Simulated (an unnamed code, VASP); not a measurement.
SiO2 in VASP and in the unnamed code

```
Si O
1.0
     4.49709    0.00000    0.00000
     0.00000    4.49709    0.00000
     0.00000    0.00000    2.49004
Si O
2 4
Direct
  0.50000 0.50000 0.50000
  0.00000 0.00000 0.00000
  0.69443 0.69443 0.00000
  0.19443 0.80557 0.50000
  0.30557 0.30557 0.00000
  0.80557 0.19443 0.50000
```

Alike in both runs: task single point; functional LDA; k mesh 6 × 6 × 10; occupations gaussian, width 0.05 eV; no spin polarisation.

|  | VASP | unnamed code |
| --- | --- | --- |
| version | VASP 6.6.1 | unnamed code |
| potentials or method | VASP PAW LDA potentials, release 64 (Si, O), cutoff 520 eV | scalar-relativistic, plane waves, PAW |
| valence electrons in the cell | 32 | 32 |

|  | VASP | unnamed code | unnamed code less VASP |
| --- | --- | --- | --- |
| gap on the k mesh at the Fermi level (eV) | 4.41 | 4.43 | +0.021 |
| least direct gap on the mesh (eV) | 4.41 | 4.43 | +0.021 |
| pressure (GPa) | -15.1 | -16.0 | -0.95 |
| traceless stress, the component that is largest in VASP (GPa) | 42.91 | 41.96 | -0.947 |
| rms of the force components (eV/Å) | 0.855 | 0.895 | +0.0399 |

LDA's correlation is that of Perdew and Zunger in VASP and of Perdew and Wang (1992) in the unnamed code. Atom by atom the forces differ by 0.040 eV/Å (rms over components).

Cost of the runs:

- unnamed code: 5.1 s of wall time on 2 threads of an Arm Neoverse N1, started by `dft run input.yaml --threads 2 --pin off --max-ram 4096MiB --backend cpu --events-out ev --progress --plain --runs-dir out`.

Each time is that of a single run on a shared host, so it is rough. A run may also have computed things that aren't shown. The unnamed code was a development build.
